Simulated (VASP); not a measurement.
# Ge (I4_1/amd) in VASP: further runs

The runs below take Ge through relaxation of cell and atoms, with PBE.

Program: VASP 6.6.1. These are calculated values, not measurements. Logs are shortened: lines on timing, memory, paths and dates and some standing lists are left out, and cuts for length are marked.

## (1) The cell of the first run

It takes space group I4_1/amd (No. 141, tetragonal). Conventional cell: a = 5.052 Å, b = 5.052 Å, c = 2.747 Å, α = 90.00°, β = 90.00°, γ = 90.00°. Within 3.5 Å of Ge (site symmetry -4m2) lie 10 Ge at 2.62 to 3.26 Å.

## (2) Relaxation of cell and atoms, PBE, target pressure 8.2 GPa, at which the enthalpy is minimised

Input file INCAR:

```
PREC     = Accurate       # precision mode
ENCUT    = 600            # plane-wave cutoff, eV
EDIFF    = 1E-6           # SCF threshold, eV
ISMEAR   = -1             # smearing method
SIGMA    = 0.05           # smearing width, eV
LREAL    = F              # projectors in reciprocal space
LASPH    = T              # aspherical terms in the spheres
NELM     = 60             # most SCF steps
ALGO     = Normal         # electronic algorithm
ISIF     = 3              # what is computed and relaxed
LWAVE    = F              # write WAVECAR
LCHARG   = F              # write CHGCAR
GGA      = PE             # functional
IBRION   = 2              # ionic algorithm
NSW      = 32             # ionic steps
EDIFFG   = -0.005         # ionic threshold
PSTRESS  = 82.0
```

Input file KPOINTS:

```
regular mesh
0
Gamma
  16 16 16
```

Input file POSCAR:

```
Ge
1.0
   -2.5262187997      2.5262187997      1.3735148329
    2.5262187997     -2.5262187997      1.3735148329
    2.5262187997      2.5262187997     -1.3735148329
Ge
2
Direct
   -0.3750000000     -0.1250000000     -0.2500000000
    0.3750000000      0.1250000000      0.2500000000
```

Potentials or basis: VASP PAW PBE potentials, release 64 (Ge_d).

On the command line:

```console
cat potpaw_PBE.64/Ge_d/POTCAR > POTCAR
mpirun -np 1 vasp_std > vasp.out
```

OUTCAR:

```text
PREC = Accurate
   ENCUT = 600
   EDIFF = 1E-6
   ISMEAR = -1
   LREAL = F
   LASPH = T
   NELM = 60
   ISIF = 3
   GGA = PE
   IBRION = 2
   NSW = 32
   EDIFFG = -0.005
   PSTRESS = 82.0

 ion  position               nearest neighbor table
   1  0.625  0.875  0.750-   2 2.62   2 2.62   2 2.62   2 2.62
   2  0.375  0.125  0.250-   1 2.62   1 2.62   1 2.62   1 2.62

  LATTYP: Found a body centered tetragonal cell.
 ALAT       =     5.0524375994
 C/A-ratio  =     0.5437038285

  Lattice vectors:

 A1 = (  -2.5262187997,   2.5262187997,   1.3735148329)
 A2 = (   2.5262187997,  -2.5262187997,   1.3735148329)
 A3 = (   2.5262187997,   2.5262187997,  -1.3735148329)

Analysis of symmetry for initial positions (statically):
=====================================================================
 Subroutine PRICEL returns:
 Original cell was already a primitive cell.

 Routine SETGRP: Setting up the symmetry group for a
 body centered tetragonal supercell.

 Subroutine GETGRP returns: Found 16 space group operations
 (whereof  4 operations were pure point group operations)
 out of a pool of 16 trial point group operations.

The static configuration has the point symmetry C_2h.
 The point group associated with its full space group is D_4h.

Analysis of symmetry for dynamics (positions and initial velocities):
=====================================================================
 Subroutine PRICEL returns:
 Original cell was already a primitive cell.

 Routine SETGRP: Setting up the symmetry group for a
 body centered tetragonal supercell.

 Subroutine GETGRP returns: Found 16 space group operations
 (whereof  4 operations were pure point group operations)
 out of a pool of 16 trial point group operations.

The dynamic configuration has the point symmetry C_2h.
 The point group associated with its full space group is D_4h.

 Subroutine INISYM returns: Found 16 space group operations
 (whereof  4 operations are pure point group operations),
 and found     1 'primitive' translations

----------------------------------------------------------------------------------------

                                     Primitive cell

  volume of cell :      35.0619

  direct lattice vectors                    reciprocal lattice vectors
    -2.526218800  2.526218800  1.373514833     0.000000000  0.197924265  0.364029560
     2.526218800 -2.526218800  1.373514833     0.197924265  0.000000000  0.364029560
     2.526218800  2.526218800 -1.373514833     0.197924265  0.197924265  0.000000000

  length of vectors
     3.827545668  3.827545668  3.827545668     0.414356773  0.414356773  0.279907180

  position of ions in fractional coordinates (direct lattice)
     0.625000000  0.875000000  0.750000000
     0.375000000  0.125000000  0.250000000

  ion indices of the primitive-cell ions
   primitive index   ion index
                 1           1
                 2           2

----------------------------------------------------------------------------------------

 KPOINTS: regular mesh

Automatic generation of k-mesh.
 Grid dimensions read from file:
 generate k-points for:   16   16   16

 Generating k-lattice:

  Cartesian coordinates                     Fractional coordinates (reciprocal lattice)
     0.000000000  0.012370267  0.022751847     0.062500000  0.000000000 -0.000000000
     0.012370267  0.000000000  0.022751847     0.000000000  0.062500000 -0.000000000
     0.012370267  0.012370267  0.000000000     0.000000000  0.000000000  0.062500000

  Length of vectors
     0.025897298  0.025897298  0.017494199

  Shift w.r.t. Gamma in fractional coordinates (k-lattice)
     0.000000000  0.000000000  0.000000000

 Subroutine IBZKPT returns following result:
 ===========================================

 Found    349 irreducible k-points:

 Following reciprocal coordinates:
            Coordinates               Weight
  0.000000  0.000000  0.000000      1.000000
  0.062500  0.000000  0.000000      8.000000
  0.125000  0.000000  0.000000      8.000000
  0.187500  0.000000  0.000000      8.000000
  0.250000  0.000000  0.000000      8.000000
  0.312500  0.000000  0.000000      8.000000
[... 16 lines left out ...]
 -0.125000  0.062500 -0.000000     16.000000
 -0.062500  0.062500  0.000000      4.000000
 [... further k-points ...]
   k-points           NKPTS =    349   k-points in BZ     NKDIM =    349   number of bands    NBANDS=     18
   number of dos      NEDOS =    301   number of ions     NIONS =      2
   total plane-waves  NPLWV =  32768
   dimension x,y,z NGX =    32 NGY =   32 NGZ =   32
   dimension x,y,z NGXF=    64 NGYF=   64 NGZF=   64
   ions per type =               2
   NGX,Y,Z   is equivalent  to a cutoff of  13.90, 13.90, 13.90 a.u.
   NGXF,Y,Z  is equivalent  to a cutoff of  27.80, 27.80, 27.80 a.u.
 SYSTEM =  unknown system
   PREC   = accura    normal or accurate (medium, high low for compatibility)
   ISTART =      0    job   : 0-new  1-cont  2-samecut
   ICHARG =      2    charge: 1-file 2-atom 10-const
   ISPIN  =      1    spin polarized calculation?
   LNONCOLLINEAR =      F non collinear calculations
   LSORBIT =      F    spin-orbit coupling
   LASPH  =      T    aspherical Exc in radial PAW
   ENCUT  =  600.0 eV  44.10 Ry    6.64 a.u.   7.64  7.64  7.64*2*pi/ulx,y,z
   NELM   =     60;   NELMIN=  2; NELMDL= -5     # of ELM steps
   EDIFF  = 0.1E-05   stopping-criterion for ELM
   LREAL  =      F    real-space projection
   EDIFFG = -.5E-02   stopping-criterion for IOM
   NSW    =     32    number of steps for IOM
   IBRION =      2    ionic relax: 0-MD 1-quasi-New 2-CG
   NFREE  =      1    steps in history (QN), initial steepest desc. (CG)
   ISIF   =      3    stress and relaxation
   ISYM   =      2    0-nonsym 1-usesym 2-fastsym
   POTIM  = 0.5000    time-step for ionic-motion
   TEBEG  =    0.0;   TEEND  =   0.0 temperature during run
   PSTRESS=   82.0 pullay stress
   NELECT =      28.0000    total number of electrons
   NUPDOWN=      -1.0000    fix difference up-down
   EMIN   =  10.00;   EMAX   =-10.00  energy-range for DOS
   EFERMI =   0.00;   METHOD = LEGACY
   ISMEAR =    -1;   SIGMA  =   0.05  broadening in eV -4-tet -1-fermi 0-gaus
   EFERMI_NEDOS =   21; number of points for ismear=-14 and -15
   IALGO  =     38    algorithm
   IMIX   =      4    mixing-type and parameters
     AMIX     =   0.40;   BMIX     =  1.00
     AMIX_MAG =   1.60;   BMIX_MAG =  1.00
  volume/ion in A,a.u.               =      17.53       118.30
  Fermi-wavevector in a.u.,A,eV,Ry     =   1.518853  2.870216 31.387478  2.306915
  Thomas-Fermi vector in A             =   2.627918
   LORBIT       =      0    0 simple, 1 ext, 2 COOP (PROOUT), +10 PAW based schemes
   GGA     = PE    functional components
   LHFCALC =     F    Hartree Fock is set to
   AEXX    =    0.0000 exact exchange contribution
   IVDW    =     0    specifies the selected vdW correction
   LEPSILON=     F    determine dielectric tensor
   LRPA    =     F    only Hartree local field effects (RPA)
 conjugate gradient relaxation of ions
 non-spin polarized calculation
  energy-cutoff  :      600.00
  volume of cell :       35.06
 maximum number of plane-waves:      1196
   NGX = 15   NGY = 15   NGZ = 15

--------------------------------------- Ionic step        1  -------------------------------------------

 number of electron      27.9999992 magnetization

 Free energy of the ion-electron system (eV)
  ---------------------------------------------------
  ext. energy  EPLUGINS =         0.00000000
  ---------------------------------------------------
  free energy    TOTEN  =        -8.49615795 eV

  energy without entropy =       -8.49059893  energy(sigma->0) =       -8.49337844

------------------------ aborting loop because EDIFF is reached ----------------------------------------

  FORCE on cell =-STRESS in cart. coord.  units (eV):
  Direction    XX          YY          ZZ          XY          YZ          ZX
  --------------------------------------------------------------------------------------
  -------------------------------------------------------------------------------------
  Total        1.7750135      1.7750135      1.7772654      0.0000000      0.0000000     -0.0000000
  in kB       81.1104813     81.1104813     81.2133818      0.0000000      0.0000000     -0.0000000
  external PRESSURE =      -0.8552185 kB  Pullay stress =      82.0000000 kB

 VOLUME and BASIS-vectors are now :
 -----------------------------------------------------------------------------
  energy-cutoff  :      600.00
  volume of cell :       35.06
      direct lattice vectors                 reciprocal lattice vectors
    -2.526218800  2.526218800  1.373514833     0.000000000  0.197924265  0.364029560
     2.526218800 -2.526218800  1.373514833     0.197924265  0.000000000  0.364029560
     2.526218800  2.526218800 -1.373514833     0.197924265  0.197924265  0.000000000
[... 46 lines left out ...]
  FREE ENERGIE OF THE ION-ELECTRON SYSTEM (eV)
  ---------------------------------------------------
  free  energy   TOTEN  =        -8.4936844390 eV

  energy  without entropy=       -8.4881187855  energy(sigma->0) =       -8.49090161

  enthalpy is  TOTEN    =        -6.7016339976 eV   P V=        1.7920504415

--------------------------------------- Ionic step        3  -------------------------------------------

 number of electron      27.9999992 magnetization

 Free energy of the ion-electron system (eV)
  ---------------------------------------------------
  ext. energy  EPLUGINS =         0.00000000
  ---------------------------------------------------
  free energy    TOTEN  =        -8.49583223 eV

  energy without entropy =       -8.49027239  energy(sigma->0) =       -8.49305231

 E-fermi :   7.4485     XC(G=0): -11.6021

 val. band max:        7.4484877556   @ k =   0.4375   0.3750   0.0000
 cond. band min:       7.4549587256   @ k =  -0.0625   0.3125   0.0625
 fundamental gap:      0.0064709700
 Fermi energy:         7.4485184655

 k-point     1 :       0.0000    0.0000    0.0000
  band No.  band energies     occupation
      1     -17.3875      2.00000
      2     -17.3332      2.00000
      3     -17.3022      2.00000
      4     -17.2976      2.00000
      5     -17.1738      2.00000
      6     -17.1738      2.00000
[... 10 lines left out ...]
     17      15.4323      0.00000
     18      16.0042      0.00000
[... 463 lines left out ...]
 k-point    24 :      -0.0625    0.0625    0.0000
  band No.  band energies     occupation
      1     -17.3850      2.00000
      2     -17.3337      2.00000
      3     -17.3000      2.00000
      4     -17.2990      2.00000
      5     -17.1748      2.00000
      6     -17.1725      2.00000
[... 10 lines left out ...]
     17      15.1717      0.00000
     18      16.1946      0.00000

 [... further k-points ...]

------------------------ aborting loop because EDIFF is reached ----------------------------------------

  FORCE on cell =-STRESS in cart. coord.  units (eV):
  Direction    XX          YY          ZZ          XY          YZ          ZX
  --------------------------------------------------------------------------------------
  -------------------------------------------------------------------------------------
  Total        1.8036677      1.8036677      1.8036134     -0.0000000      0.0000000      0.0000000
  in kB       82.4346494     82.4346494     82.4321674     -0.0000000      0.0000000      0.0000000
  external PRESSURE =       0.4338221 kB  Pullay stress =      82.0000000 kB

 VOLUME and BASIS-vectors are now :
 -----------------------------------------------------------------------------
  energy-cutoff  :      600.00
  volume of cell :       35.06
      direct lattice vectors                 reciprocal lattice vectors
    -2.526061585  2.526061585  1.373439243     0.000000000  0.197936584  0.364049595
     2.526061585 -2.526061585  1.373439243     0.197936584  0.000000000  0.364049595
     2.526061585  2.526061585 -1.373439243     0.197936584  0.197936584  0.000000000

 POSITION                                       TOTAL-FORCE (eV/Angst)
 -----------------------------------------------------------------------------------
      2.52606      1.26303      1.03008        -0.000000      0.000000     -0.000000
     -0.00000      1.26303      0.34336         0.000000     -0.000000      0.000000
 -----------------------------------------------------------------------------------
    total drift:                                0.000000     -0.000000      0.000000

  FREE ENERGIE OF THE ION-ELECTRON SYSTEM (eV)
  ---------------------------------------------------
  free  energy   TOTEN  =        -8.4958322310 eV

  energy  without entropy=       -8.4902723874  energy(sigma->0) =       -8.49305231

  enthalpy is  TOTEN    =        -6.7016746595 eV   P V=        1.7941575715

 reached required accuracy - stopping structural energy minimisation
```

Wall time 6.4 min (1 thread of Intel Xeon 6975P-C (Granite Rapids), shared host); peak memory 0.35 GiB.

What came out:

```yaml
Free_energy: -8.4958 eV
Relaxed_volume: 17.53 Å³/atom
Relaxed_cell: a = 3.827 Å, b = 3.827 Å, c = 3.827 Å, α = 97.40°, β = 97.40°, γ = 137.94°
Space_group_after_relaxing_to_0.1_Å: I4_1/amd (No. 141)
Energy_change_on_relaxing_the_run_minimises_the_enthalpy: +0.2 meV/atom
Ionic_steps: 3
Pressure_after_relaxing: 8.2 GPa
Band_gap_on_the_k_mesh: zero (bands 14 and 15 overlap by 5.67 eV)
```

The path:
```csv
step,energy change (eV),largest force (eV/Å),pressure (GPa),volume (Å³)
1,0.0000,0.0000,8.11,35.06
2,0.0025,0.0000,8.47,35.01
3,0.0003,0.0000,8.24,35.06
```

Final structure:
```cif
data_structure
_symmetry_space_group_name_H-M 'P 1'
_symmetry_Int_Tables_number 1
_cell_length_a 3.8273
_cell_length_b 3.8273
_cell_length_c 3.8273
_cell_angle_alpha 97.399
_cell_angle_beta 97.399
_cell_angle_gamma 137.941
_cell_volume 35.06
loop_
_atom_site_label
_atom_site_type_symbol
_atom_site_fract_x
_atom_site_fract_y
_atom_site_fract_z
_atom_site_occupancy
Ge1 Ge 0.62500 0.87500 0.75000 1
Ge2 Ge 0.37500 0.12500 0.25000 1
```

Caveat: the cell is relaxed towards a set pressure, so the run minimises the enthalpy, not the energy.

## (3) Relaxation of cell and atoms, PBE, target pressure 8.2 GPa, at which the enthalpy is minimised

This run uses another cell than the first one, of 17.77 Å³/atom.

Input file INCAR:

```
ALGO = Normal
EDIFF = 1E-6
EDIFFG = -0.005
ENCUT = 600
GGA = PE
IBRION = 2
ISIF = 3
ISMEAR = -1
LASPH = T
LCHARG = F
LREAL = F
LWAVE = F
NELM = 100
NSW = 60
PREC = Accurate
PSTRESS = 82.0
SIGMA = 0.05
```

Input file KPOINTS:

```
k-points
0
Gamma
  16 16 16
```

Input file POSCAR:

```
Ge
1.0
   -2.5278777836      2.5278777836      1.3903327810
    2.5278777836     -2.5278777836      1.3903327810
    2.5278777836      2.5278777836     -1.3903327810
Ge
2
Direct
   -0.3750000000     -0.1250000000     -0.2500000000
    0.3750000000      0.1250000000      0.2500000000
```

Potentials or basis: VASP PAW PBE potentials, release 64 (Ge_d).

On the command line:

```console
cat potpaw_PBE.64/Ge_d/POTCAR > POTCAR
mpirun -np 1 vasp_std > vasp.out
```

Wall time 19 min (1 thread of Intel Xeon 6975P-C (Granite Rapids), shared host); peak memory 0.36 GiB.

It converged, with:

- Free energy: -8.4973 eV
- Relaxed volume: 17.54 Å³/atom
- Relaxed cell: a = 3.829 Å, b = 3.829 Å, c = 3.829 Å, α = 97.40°, β = 97.40°, γ = 137.95°
- Space group after relaxing (to 0.1 Å): I4_1/amd (No. 141)
- Energy change on relaxing (the run minimises the enthalpy): +10.3 meV/atom
- Ionic steps: 10
- Pressure after relaxing: 8.2 GPa
- Band gap on the k mesh: zero (bands 14 and 15 overlap by 5.66 eV)

The path:
```tsv
step	energy change (eV)	largest force (eV/Å)	pressure (GPa)	volume (Å³)
1	0.0000	0.0000	6.76	35.54
2	0.0408	0.0000	9.07	34.72
3	0.0207	0.0000	8.34	35.09
4	0.0202	0.0000	8.24	35.10
5	0.0196	0.0000	8.21	35.11
6	0.0191	0.0000	8.18	35.11
7	0.0190	0.0000	8.13	35.11
8	0.0190	0.0000	8.11	35.11
9	0.0218	0.0000	8.39	35.06
10	0.0206	0.0000	8.16	35.08
```

Final structure:
```
Ge
1.0
    -2.52694    2.52694    1.37355
     2.52694   -2.52694    1.37355
     2.52694    2.52694   -1.37355
Ge
2
Direct
  0.62500 0.87500 0.75000
  0.37500 0.12500 0.25000
```

Levels at points of the mesh, in eV from the Fermi level:
| k point | band 12 | band 13 | band 14 | band 15 | band 16 | band 17 |
| --- | --- | --- | --- | --- | --- | --- |
| (0.00, 0.00, 0.00) | -3.87 | -2.51 | -2.51 | 3.15 | 7.98 | 7.98 |
| (0.50, 0.00, 0.00) | -6.65 | -2.57 | -2.16 | -1.49 | 2.39 | 3.75 |
| (0.50, 0.50, 0.00) | -10.93 | 0.59 | 0.59 | 2.06 | 2.06 | 7.85 |
| (0.50, 0.50, 0.50) | -9.06 | -6.30 | -6.30 | 6.36 | 6.36 | 11.69 |

Caveat: the cell is relaxed towards a set pressure, so the run minimises the enthalpy, not the energy.
